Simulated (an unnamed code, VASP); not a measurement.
Si5Se: VASP beside the unnamed code

```
CELL_PARAMETERS angstrom
5.04665 0.00000 0.00000
-2.52333 4.37053 0.00000
0.00000 0.00000 4.55779
ATOMIC_POSITIONS crystal
Si 0.00000 0.50000 0.50000
Si 0.33333 0.66667 0.00000
Si 0.66667 0.33333 0.00000
Si 0.50000 0.00000 0.50000
Si 0.50000 0.50000 0.50000
Se 0.00000 0.00000 0.00000
```

Change from the starting cell: species swapped into the DyZn5 type (P6/mmm, No. 191).

Alike in both runs: functional PBE; k mesh 12 × 12 × 10; occupations gaussian, width 0.1 eV; no spin polarisation.

The unnamed code relaxed the structure, and its values are those at the end. VASP's run is a single point on that final structure, the one shown.

|  | VASP | unnamed code |
| --- | --- | --- |
| version | VASP 6.6.1 | unnamed code |
| potentials or method | VASP PAW PBE potentials, release 64 (Si, Se) | scalar-relativistic, plane waves, PAW |
| plane-wave cutoff (eV) | 520 | 420 |
| valence electrons in the cell | 26 | 36 |

|  | VASP | unnamed code | unnamed code less VASP |
| --- | --- | --- | --- |
| gap on the k mesh at the Fermi level (eV) | none | none | - |
| pressure (GPa) | 0.0 | 0.0 | +0.02 |

A gap of «none» marks a metal or a gap that the smearing closes. With one functional, cell and mesh, what is left measures potentials, basis and numerics. VASP's potentials hold 26 valence electrons a cell and the unnamed code's 36, so a difference there can come from the potentials and not from the codes.

Time and hardware:

- unnamed code: 219 s of wall time on 1 thread of an Arm Neoverse V2, started by `dft run input.yaml --threads 1 --pin off --max-ram 2560MiB --backend cpu --events-out ev --progress --plain --runs-dir out`.

Each time is that of a single run on a shared host, so it is rough. The unnamed code's time covers its whole relaxation, of 11 steps. The unnamed code was a development build. These times show the scale of the cost.
